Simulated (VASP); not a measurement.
# In (I4_1/amd) in VASP: notebook

In is run at these levels: LDA; tasks: single point.

Program: VASP 6.6.1. These are calculated values, not measurements. Logs are shortened: lines on timing, memory, paths and dates and some standing lists are left out, and cuts for length are marked.

## 1. The cell of the first run

The structure is tetragonal, space group I4_1/amd (No. 141). Conventional cell: a = 5.632 Å, b = 5.632 Å, c = 2.959 Å, α = 90.00°, β = 90.00°, γ = 90.00°. Within 3.8 Å of In (site symmetry -4m2) lie 10 In at 2.91 to 3.59 Å.

## 2. Single point, LDA

File INCAR:

```
  PREC = Accurate
  ENCUT = 520
  EDIFF = 1E-6
  ISMEAR = -1
  SIGMA = 0.05
  LREAL = False
  LASPH = True
  NELM = 100
  ALGO = Normal
  ISIF = 2
  LWAVE = False
  LCHARG = False
  NBANDS = 20
```

File KPOINTS:

```
regular mesh
0
Gamma
  14 14 14
```

File POSCAR:

```
In
1.0
   -2.8159465235      2.8159465235      1.4794054124
    2.8159465235     -2.8159465235      1.4794054124
    2.8159465235      2.8159465235     -1.4794054124
In
2
Direct
   -0.3750000000     -0.1250000000     -0.2500000000
    0.3750000000      0.1250000000      0.2500000000
```

Potentials or basis: VASP PAW LDA potentials, release 64 (In_d).

Started as:

```console
cat potpaw_LDA.64/In_d/POTCAR > POTCAR
mpirun -np 1 vasp_std > vasp.out
```

OUTCAR:

```text
PREC = Accurate
   ENCUT = 520
   EDIFF = 1E-6
   ISMEAR = -1
   LREAL = False
   LASPH = True
   NELM = 100
   ISIF = 2

 ion  position               nearest neighbor table
   1  0.625  0.875  0.750-   2 2.91   2 2.91   2 2.91   2 2.91   2 3.59   2 3.59   2 3.59   2 3.59

   2  0.375  0.125  0.250-   1 2.91   1 2.91   1 2.91   1 2.91   1 3.59   1 3.59   1 3.59   1 3.59

  LATTYP: Found a body centered tetragonal cell.
 ALAT       =     5.6318930470
 C/A-ratio  =     0.5253670125

  Lattice vectors:

 A1 = (  -2.8159465235,   2.8159465235,   1.4794054124)
 A2 = (   2.8159465235,  -2.8159465235,   1.4794054124)
 A3 = (   2.8159465235,   2.8159465235,  -1.4794054124)

Analysis of symmetry for initial positions (statically):
=====================================================================
 Subroutine PRICEL returns:
 Original cell was already a primitive cell.

 Routine SETGRP: Setting up the symmetry group for a
 body centered tetragonal supercell.

 Subroutine GETGRP returns: Found 16 space group operations
 (whereof  4 operations were pure point group operations)
 out of a pool of 16 trial point group operations.

The static configuration has the point symmetry C_2h.
 The point group associated with its full space group is D_4h.

Analysis of symmetry for dynamics (positions and initial velocities):
=====================================================================
 Subroutine PRICEL returns:
 Original cell was already a primitive cell.

 Routine SETGRP: Setting up the symmetry group for a
 body centered tetragonal supercell.

 Subroutine GETGRP returns: Found 16 space group operations
 (whereof  4 operations were pure point group operations)
 out of a pool of 16 trial point group operations.

The dynamic configuration has the point symmetry C_2h.
 The point group associated with its full space group is D_4h.

 Subroutine INISYM returns: Found 16 space group operations
 (whereof  4 operations are pure point group operations),
 and found     1 'primitive' translations

----------------------------------------------------------------------------------------

                                     Primitive cell

  volume of cell :      46.9241

  direct lattice vectors                    reciprocal lattice vectors
    -2.815946524  2.815946524  1.479405412     0.000000000  0.177560190  0.337973618
     2.815946524 -2.815946524  1.479405412     0.177560190  0.000000000  0.337973618
     2.815946524  2.815946524 -1.479405412     0.177560190  0.177560190  0.000000000

  length of vectors
     4.248264354  4.248264354  4.248264354     0.381777144  0.381777144  0.251108029

  position of ions in fractional coordinates (direct lattice)
     0.625000000  0.875000000  0.750000000
     0.375000000  0.125000000  0.250000000

  ion indices of the primitive-cell ions
   primitive index   ion index
                 1           1
                 2           2

----------------------------------------------------------------------------------------

 KPOINTS: regular mesh

Automatic generation of k-mesh.
 Grid dimensions read from file:
 generate k-points for:   14   14   14

 Generating k-lattice:

  Cartesian coordinates                     Fractional coordinates (reciprocal lattice)
     0.000000000  0.012682871  0.024140973     0.071428571  0.000000000  0.000000000
     0.012682871  0.000000000  0.024140973     0.000000000  0.071428571  0.000000000
     0.012682871  0.012682871  0.000000000     0.000000000  0.000000000  0.071428571

  Length of vectors
     0.027269796  0.027269796  0.017936288

  Shift w.r.t. Gamma in fractional coordinates (k-lattice)
     0.000000000  0.000000000  0.000000000

 Subroutine IBZKPT returns following result:
 ===========================================

 Found    244 irreducible k-points:

 Following reciprocal coordinates:
            Coordinates               Weight
  0.000000  0.000000  0.000000      1.000000
  0.071429  0.000000  0.000000      8.000000
  0.142857 -0.000000  0.000000      8.000000
  0.214286 -0.000000  0.000000      8.000000
  0.285714  0.000000  0.000000      8.000000
  0.357143 -0.000000  0.000000      8.000000
[... 16 lines left out ...]
  0.214286  0.142857  0.000000     16.000000
  0.285714  0.142857  0.000000     16.000000
 [... further k-points ...]
   k-points           NKPTS =    244   k-points in BZ     NKDIM =    244   number of bands    NBANDS=     20
   number of dos      NEDOS =    301   number of ions     NIONS =      2
   total plane-waves  NPLWV =  32768
   dimension x,y,z NGX =    32 NGY =   32 NGZ =   32
   dimension x,y,z NGXF=    64 NGYF=   64 NGZF=   64
   ions per type =               2
   NGX,Y,Z   is equivalent  to a cutoff of  12.52, 12.52, 12.52 a.u.
   NGXF,Y,Z  is equivalent  to a cutoff of  25.04, 25.04, 25.04 a.u.
 SYSTEM =  unknown system
   PREC   = accura    normal or accurate (medium, high low for compatibility)
   ISTART =      0    job   : 0-new  1-cont  2-samecut
   ICHARG =      2    charge: 1-file 2-atom 10-const
   ISPIN  =      1    spin polarized calculation?
   LNONCOLLINEAR =      F non collinear calculations
   LSORBIT =      F    spin-orbit coupling
   LASPH  =      T    aspherical Exc in radial PAW
   ENCUT  =  520.0 eV  38.22 Ry    6.18 a.u.   7.90  7.90  7.90*2*pi/ulx,y,z
   NELM   =    100;   NELMIN=  2; NELMDL= -5     # of ELM steps
   EDIFF  = 0.1E-05   stopping-criterion for ELM
   LREAL  =      F    real-space projection
   EDIFFG = 0.1E-04   stopping-criterion for IOM
   NSW    =      0    number of steps for IOM
   IBRION =     -1    ionic relax: 0-MD 1-quasi-New 2-CG
   NFREE  =      0    steps in history (QN), initial steepest desc. (CG)
   ISIF   =      2    stress and relaxation
   ISYM   =      2    0-nonsym 1-usesym 2-fastsym
   POTIM  = 0.5000    time-step for ionic-motion
   TEBEG  =    0.0;   TEEND  =   0.0 temperature during run
   PSTRESS=    0.0 pullay stress
   NELECT =      26.0000    total number of electrons
   NUPDOWN=      -1.0000    fix difference up-down
   EMIN   =  10.00;   EMAX   =-10.00  energy-range for DOS
   EFERMI =   0.00;   METHOD = LEGACY
   ISMEAR =    -1;   SIGMA  =   0.05  broadening in eV -4-tet -1-fermi 0-gaus
   EFERMI_NEDOS =   21; number of points for ismear=-14 and -15
   IALGO  =     38    algorithm
   IMIX   =      4    mixing-type and parameters
     AMIX     =   0.40;   BMIX     =  1.00
     AMIX_MAG =   1.60;   BMIX_MAG =  1.00
  volume/ion in A,a.u.               =      23.46       158.33
  Fermi-wavevector in a.u.,A,eV,Ry     =   1.344623  2.540969 24.599492  1.808012
  Thomas-Fermi vector in A             =   2.472602
   LORBIT       =      0    0 simple, 1 ext, 2 COOP (PROOUT), +10 PAW based schemes
   GGA     = CA    functional components
   LHFCALC =     F    Hartree Fock is set to
   AEXX    =    0.0000 exact exchange contribution
   IVDW    =     0    specifies the selected vdW correction
   LEPSILON=     F    determine dielectric tensor
   LRPA    =     F    only Hartree local field effects (RPA)
 non-spin polarized calculation
  energy-cutoff  :      520.00
  volume of cell :       46.92
 maximum number of plane-waves:      1288
   NGX = 15   NGY = 15   NGZ = 15

 number of electron      26.0000015 magnetization

 Free energy of the ion-electron system (eV)
  ---------------------------------------------------
  ext. energy  EPLUGINS =         0.00000000
  ---------------------------------------------------
  free energy    TOTEN  =        -6.27052134 eV

  energy without entropy =       -6.26187055  energy(sigma->0) =       -6.26619595

 E-fermi :   8.4192     XC(G=0): -11.0076

 val. band max:        8.4188966851   @ k =   0.2857   0.2143   0.0000
 cond. band min:       8.4228781534   @ k =   0.0714   0.0714   0.0714
 fundamental gap:      0.0039814683
 Fermi energy:         8.4191534248

 k-point     1 :       0.0000    0.0000    0.0000
  band No.  band energies     occupation
      1      -6.7734      2.00000
      2      -6.6277      2.00000
      3      -6.5735      2.00000
      4      -6.5684      2.00000
      5      -5.9994      2.00000
      6      -5.9994      2.00000
[... 12 lines left out ...]
     19      19.6346      0.00000
     20      20.8194      0.00000

 k-point     2 :       0.0714    0.0000    0.0000
  band No.  band energies     occupation
      1      -6.7662      2.00000
      2      -6.5966      2.00000
      3      -6.5606      2.00000
      4      -6.5261      2.00000
      5      -6.0366      2.00000
      6      -6.0342      2.00000
[... 12 lines left out ...]
     19      18.5135      0.00000
     20      20.3469      0.00000

 k-point     3 :       0.1429   -0.0000    0.0000
  band No.  band energies     occupation
      1      -6.7418      2.00000
      2      -6.5243      2.00000
      3      -6.5134      2.00000
      4      -6.4163      2.00000
      5      -6.1085      2.00000
      6      -6.0880      2.00000
[... 12 lines left out ...]
     19      17.2579      0.00000
     20      18.8969      0.00000

 k-point     4 :       0.2143   -0.0000    0.0000
  band No.  band energies     occupation
      1      -6.7029      2.00000
      2      -6.4732      2.00000
      3      -6.4153      2.00000
      4      -6.2905      2.00000
      5      -6.1948      2.00000
      6      -6.1122      2.00000
[... 12 lines left out ...]
     19      16.2910      0.00000
     20      18.3208      0.00000

 k-point     5 :       0.2857    0.0000    0.0000
  band No.  band energies     occupation
      1      -6.6622      2.00000
      2      -6.4289      2.00000
      3      -6.3707      2.00000
      4      -6.2665      2.00000
      5      -6.2665      2.00000
      6      -6.1006      2.00000
[... 12 lines left out ...]
     19      15.6310      0.00000
     20      17.6007      0.00000
[... 353 lines left out ...]
      6      -5.9960      2.00000
[... 12 lines left out ...]
     19      19.4617      0.00000
     20      21.2514      0.00000

 k-point    22 :       0.1429    0.1429    0.0000
  band No.  band energies     occupation
      1      -6.6855      2.00000
      2      -6.4417      2.00000
      3      -6.3732      2.00000
      4      -6.2611      2.00000
      5      -6.1805      2.00000
      6      -6.1571      2.00000
[... 12 lines left out ...]
     19      15.4027      0.00000
     20      18.0222      0.00000

 k-point    23 :       0.2143    0.1429    0.0000
  band No.  band energies     occupation
      1      -6.6626      2.00000
      2      -6.4307      2.00000
      3      -6.3952      2.00000
      4      -6.2713      2.00000
      5      -6.2408      2.00000
      6      -6.1881      2.00000
[... 12 lines left out ...]
     19      16.1416      0.00000
     20      17.8899      0.00000

 k-point    24 :       0.2857    0.1429    0.0000
  band No.  band energies     occupation
      1      -6.6527      2.00000
      2      -6.4778      2.00000
      3      -6.3628      2.00000
      4      -6.3220      2.00000
      5      -6.2393      2.00000
      6      -6.2213      2.00000
[... 12 lines left out ...]
     19      17.5129      0.00000
     20      17.8635      0.00000

 [... further k-points ...]

------------------------ aborting loop because EDIFF is reached ----------------------------------------

  FORCE on cell =-STRESS in cart. coord.  units (eV):
  Direction    XX          YY          ZZ          XY          YZ          ZX
  --------------------------------------------------------------------------------------
  -------------------------------------------------------------------------------------
  Total        1.4959435      1.4959435      1.4853861      0.0000000     -0.0000000     -0.0000000
  in kB       51.0775162     51.0775162     50.7170457      0.0000000     -0.0000000     -0.0000000
  external PRESSURE =      50.9573593 kB  Pullay stress =       0.0000000 kB

 VOLUME and BASIS-vectors are now :
 -----------------------------------------------------------------------------
  energy-cutoff  :      520.00
  volume of cell :       46.92
      direct lattice vectors                 reciprocal lattice vectors
    -2.815946524  2.815946524  1.479405412     0.000000000  0.177560190  0.337973618
     2.815946524 -2.815946524  1.479405412     0.177560190  0.000000000  0.337973618
     2.815946524  2.815946524 -1.479405412     0.177560190  0.177560190  0.000000000

 POSITION                                       TOTAL-FORCE (eV/Angst)
 -----------------------------------------------------------------------------------
      2.81595      1.40797      1.10955         0.000000     -0.000000      0.000000
     -0.00000      1.40797      0.36985        -0.000000      0.000000     -0.000000
 -----------------------------------------------------------------------------------
    total drift:                                0.000000     -0.000000      0.000000

  FREE ENERGIE OF THE ION-ELECTRON SYSTEM (eV)
  ---------------------------------------------------
  free  energy   TOTEN  =        -6.2705213413 eV

  energy  without entropy=       -6.2618705495  energy(sigma->0) =       -6.26619595
```

Wall time 5.1 min (1 thread of Oxide Virtual Turin-like, shared host); peak memory 0.26 GiB.

Results:

* Free energy: -6.2705 eV
* Pressure: 5.1 GPa
* Band gap on the k mesh: zero (bands 13 and 14 overlap by 6.97 eV)

Levels at points of the mesh, in eV from the Fermi level:
| k point | band 10 | band 11 | band 12 | band 13 | band 14 | band 15 | band 16 | band 17 |
| --- | --- | --- | --- | --- | --- | --- | --- | --- |
| (0.00, 0.00, 0.00) | -14.01 | -10.35 | -0.70 | -0.70 | -0.50 | 4.22 | 8.71 | 8.71 |
| (0.50, 0.00, 0.00) | -14.09 | -4.40 | -3.97 | -0.18 | 0.57 | 0.71 | 3.97 | 5.32 |
| (0.50, 0.50, 0.00) | -14.28 | -7.75 | -7.75 | 2.49 | 2.49 | 3.77 | 3.77 | 9.36 |
| (0.50, 0.50, 0.50) | -14.39 | -5.53 | -5.53 | -4.18 | -4.18 | 8.50 | 8.50 | 12.81 |

Caveat: the cell stands under pressure; spin-orbit coupling is left out, which moves the levels of the heavy elements.

## 3. Single point, LDA

File INCAR:

```
SYSTEM = In
PREC = Accurate
ENCUT = 520
EDIFF = 1E-7
ISMEAR = -1
SIGMA = 0.05
LREAL = .FALSE.
LASPH = .TRUE.
NELM = 100
ALGO = Normal
ISIF = 2
LWAVE = .FALSE.
LCHARG = .FALSE.
NBANDS = 20
```

File KPOINTS:

```
Automatic mesh
0
G
  14 14 14
  0 0 0
```

POSCAR is that of step 2.

Potentials or basis: VASP PAW LDA potentials, release 64 (In_d).

Started as:

```console
cat potpaw_LDA.64/In_d/POTCAR > POTCAR
mpirun -np 1 vasp_std > vasp.out
```

OUTCAR:

```text
SYSTEM = In
   PREC = Accurate
   ENCUT = 520
   EDIFF = 1E-7
   ISMEAR = -1
   LREAL = .FALSE.
   LASPH = .TRUE.
   NELM = 100
   ISIF = 2

 ion  position               nearest neighbor table
   1  0.625  0.875  0.750-   2 2.91   2 2.91   2 2.91   2 2.91   2 3.59   2 3.59   2 3.59   2 3.59

   2  0.375  0.125  0.250-   1 2.91   1 2.91   1 2.91   1 2.91   1 3.59   1 3.59   1 3.59   1 3.59

  LATTYP: Found a body centered tetragonal cell.
 ALAT       =     5.6318930470
 C/A-ratio  =     0.5253670125

  Lattice vectors:

 A1 = (  -2.8159465235,   2.8159465235,   1.4794054124)
 A2 = (   2.8159465235,  -2.8159465235,   1.4794054124)
 A3 = (   2.8159465235,   2.8159465235,  -1.4794054124)

Analysis of symmetry for initial positions (statically):
=====================================================================
 Subroutine PRICEL returns:
 Original cell was already a primitive cell.

 Routine SETGRP: Setting up the symmetry group for a
 body centered tetragonal supercell.

 Subroutine GETGRP returns: Found 16 space group operations
 (whereof  4 operations were pure point group operations)
 out of a pool of 16 trial point group operations.

[... 159 lines left out ...]
  free energy    TOTEN  =        -6.27052135 eV

  energy without entropy =       -6.26187056  energy(sigma->0) =       -6.26619595

 E-fermi :   8.4192     XC(G=0): -11.0076

 val. band max:        8.4188965696   @ k =   0.2857   0.2143   0.0000
 cond. band min:       8.4228780674   @ k =   0.0714   0.0714   0.0714
 fundamental gap:      0.0039814978
 Fermi energy:         8.4191533583

 k-point     1 :       0.0000    0.0000    0.0000
  band No.  band energies     occupation
      1      -6.7734      2.00000
      2      -6.6277      2.00000
      3      -6.5735      2.00000
      4      -6.5684      2.00000
      5      -5.9994      2.00000
      6      -5.9994      2.00000
[... 541 lines left out ...]
     19      17.5129      0.00000
     20      17.8635      0.00000

 [... further k-points ...]

------------------------ aborting loop because EDIFF is reached ----------------------------------------

  FORCE on cell =-STRESS in cart. coord.  units (eV):
  Direction    XX          YY          ZZ          XY          YZ          ZX
  --------------------------------------------------------------------------------------
  -------------------------------------------------------------------------------------
  Total        1.4973487      1.4973487      1.4867969      0.0000000      0.0000000      0.0000000
  in kB       51.1254973     51.1254973     50.7652155      0.0000000      0.0000000      0.0000000
  external PRESSURE =      51.0054033 kB  Pullay stress =       0.0000000 kB

 VOLUME and BASIS-vectors are now :
 -----------------------------------------------------------------------------
  energy-cutoff  :      520.00
  volume of cell :       46.92
      direct lattice vectors                 reciprocal lattice vectors
    -2.815946524  2.815946524  1.479405412     0.000000000  0.177560190  0.337973618
     2.815946524 -2.815946524  1.479405412     0.177560190  0.000000000  0.337973618
     2.815946524  2.815946524 -1.479405412     0.177560190  0.177560190  0.000000000

 POSITION                                       TOTAL-FORCE (eV/Angst)
 -----------------------------------------------------------------------------------
      2.81595      1.40797      1.10955        -0.000000      0.000000      0.000000
     -0.00000      1.40797      0.36985         0.000000     -0.000000     -0.000000
 -----------------------------------------------------------------------------------
    total drift:                                0.000000     -0.000000      0.000000

  FREE ENERGIE OF THE ION-ELECTRON SYSTEM (eV)
  ---------------------------------------------------
  free  energy   TOTEN  =        -6.2705213488 eV

  energy  without entropy=       -6.2618705566  energy(sigma->0) =       -6.26619595
```

It took 4 min on 1 thread of Oxide Virtual Turin-like, shared host; peak memory 0.26 GiB.

Results:

| Item | Value |
| --- | --- |
| Free energy | -6.2705 eV |
| Pressure | 5.1 GPa |
| Band gap on the k mesh | zero (bands 13 and 14 overlap by 6.97 eV) |

Caveat: the cell stands under pressure; spin-orbit coupling is left out, which moves the levels of the heavy elements.
